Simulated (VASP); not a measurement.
Ca3CoGe, 5 atoms in the cell. The structure is cubic, space group Pm-3m (No. 221). The conventional cell has a = 4.841 Å, b = 4.841 Å, c = 4.841 Å, α = 90.00°, β = 90.00°, γ = 90.00°. Co (site symmetry m-3m) has 6 Ca at 2.42 Å within 3.2 Å. Ge (site symmetry m-3m) has 12 Ca at 3.42 Å and 8 Co at 4.19 Å within 4.5 Å. Ca (site symmetry 4/mmm) has 2 Co at 2.42 Å within 3.2 Å. 

* Program: VASP 6.6.1
* Task: single point
* Functional: PBE
* Potentials or basis: VASP PAW PBE potentials, release 64 (Co, Ge_d, Ca_sv)
* Cutoff: 600 eV
* k mesh: 7 × 7 × 7
* Occupations: fermi-dirac, width 0.1 eV
* Spin: no spin polarisation
* Dipole correction: no
* Further INCAR settings: ALGO = Normal; EDIFF = 1e-06; NBANDS = 34

Potentials or basis: VASP PAW PBE potentials, release 64 (Co, Ge_d, Ca_sv).

The run is started by

```bash
$ cat potpaw_PBE.64/Co/POTCAR potpaw_PBE.64/Ge_d/POTCAR potpaw_PBE.64/Ca_sv/POTCAR > POTCAR
$ mpirun -np 1 vasp_std > vasp.out
```

Hardware: 1 thread of Intel Xeon 8481C (shared host).

Question: Estimate the wall time of this run.

Answer: Wall time 2.5 min on 1 thread of Intel Xeon 8481C (shared host), peak memory 0.3 GiB. Counts: scf iterations 15, k points 20.
